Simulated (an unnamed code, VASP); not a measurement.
Si2W in VASP and in the unnamed code

File INCAR:

```
  PREC = Accurate
  ENCUT = 520
  EDIFF = 1E-6
  ISMEAR = 0
  SIGMA = 0.03
  LREAL = F
  LASPH = T
  NELM = 60
  ALGO = Normal
  ISIF = 2
  LWAVE = F
  LCHARG = F
  GGA = PE
  NBANDS = 43
```

File KPOINTS:

```
regular mesh
0
Gamma
  9 9 6
```

POSCAR

```
Si2W
1.0
    4.7444861815      0.0000000000      0.0000000000
   -2.3722430908      4.1088455611      0.0000000000
    0.0000000000      0.0000000000      6.2873930878
Si W
6 3
Direct
    0.8238313095      0.6476626189      0.5000000000
    0.1761686905      0.8238313095      0.8333333333
    0.6476626189      0.8238313095      0.1666666667
    0.1761686905      0.3523373811      0.5000000000
    0.8238313095      0.1761686905      0.8333333333
    0.3523373811      0.1761686905      0.1666666667
    0.0000000000      0.5000000000      0.1666666667
    0.5000000000      0.5000000000      0.8333333333
    0.5000000000      0.0000000000      0.5000000000
```

Input for the unnamed code:

```yaml
crystal:
  lattice:
    - [4.7444861815, 0.0, 0.0]
    - [-2.3722430908, 4.1088455611, 0.0]
    - [0.0, 0.0, 6.2873930878]
  atoms:
    - { symbol: Si, position: [0.8238313095, 0.6476626189, 0.5] }
    - { symbol: Si, position: [0.1761686905, 0.8238313095, 0.8333333333] }
    - { symbol: Si, position: [0.6476626189, 0.8238313095, 0.1666666667] }
    - { symbol: Si, position: [0.1761686905, 0.3523373811, 0.5] }
    - { symbol: Si, position: [0.8238313095, 0.1761686905, 0.8333333333] }
    - { symbol: Si, position: [0.3523373811, 0.1761686905, 0.1666666667] }
    - { symbol: W, position: [0.0, 0.5, 0.1666666667] }
    - { symbol: W, position: [0.5, 0.5, 0.8333333333] }
    - { symbol: W, position: [0.5, 0.0, 0.5] }
basis:
  ecutwfc: 420
kpoints:
  mp_grid: { grid: [9, 9, 6] }
hamiltonian:
  xc: pbe
  pseudopotentials: { kind: paw, paw: { folder: soft_1 } }
scf:
  occupations: { method: gaussian, width: 0.03 }
output:
  forces: true
  stress: true
  eigenvalues: true
```

Alike in both runs: task single point; functional PBE; k mesh 9 × 9 × 6; occupations gaussian, width 0.03 eV; no spin polarisation.

|  | VASP | unnamed code |
| --- | --- | --- |
| version | VASP 6.6.1 | unnamed code |
| potentials or method | VASP PAW PBE potentials, release 64 (Si, W_sv) | scalar-relativistic, plane waves, PAW |
| plane-wave cutoff (eV) | 520 | 420 |
| valence electrons in the cell | 66 | 66 |

The unnamed code gave:

* gap on the k mesh at the Fermi level (eV): 0.19
* least direct gap on the mesh (eV): 0.33
* pressure (GPa): 5.4
* traceless stress, the component that is largest in VASP (GPa): 16.42
* rms of the force components (eV/Å): 0.692

What did VASP give for the same quantities?

gap on the k mesh at the Fermi level (eV): 0.19; least direct gap on the mesh (eV): 0.33; pressure (GPa): 5.5; traceless stress, the component that is largest in VASP (GPa): 16.42; rms of the force components (eV/Å): 0.694.

Atom by atom the forces differ by 0.002 eV/Å (rms over components).

Neither program's run includes spin-orbit coupling.

Run times:

- unnamed code: 1.7 s of wall time on 4 threads of an AMD EPYC 9R45 (Zen 5), started by `dft run input.yaml --threads 4 --pin off --max-ram 8192MiB --backend cpu --events-out ev --progress --plain --runs-dir out`.

Each time is that of a single run on a shared host, so it is rough. A time includes anything else that the run computed. The unnamed code was a development build.
